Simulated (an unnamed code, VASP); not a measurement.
## One calculation of Ba, two programs

```
Ba
1.0
     2.20432   -3.99886    0.00000
     2.20432    3.99886    0.00000
     0.00000    0.00000    7.43051
Ba
2
Direct
  0.64960 0.35040 0.25000
  0.35040 0.64960 0.75000
```

Alike in both runs: task single point; functional LDA; k mesh 11 × 11 × 6; occupations fermi-dirac, width 0.03 eV; no spin polarisation.

|  | VASP | unnamed code |
| --- | --- | --- |
| version | VASP 6.6.1 | unnamed code |
| potentials or method | VASP PAW LDA potentials, release 64 (Ba_sv), cutoff 520 eV | all-electron LAPW, scalar-relativistic |

|  | VASP | unnamed code | unnamed code less VASP |
| --- | --- | --- | --- |
| pressure (GPa) | -1.5 | -1.5 | -0.02 |
| traceless stress, the component that is largest in VASP (GPa) | 0.10 | 0.10 | +0.001 |
| rms of the force components (eV/Å) | 0.018 | 0.018 | -0.0002 |

LDA's correlation is that of Perdew and Zunger in VASP and of Perdew and Wang (1992) in the unnamed code. Atom by atom the forces differ by 0.000 eV/Å (rms over components). The unnamed code ran all-electron here, and VASP with PAW potentials.

Neither program's run includes spin-orbit coupling.
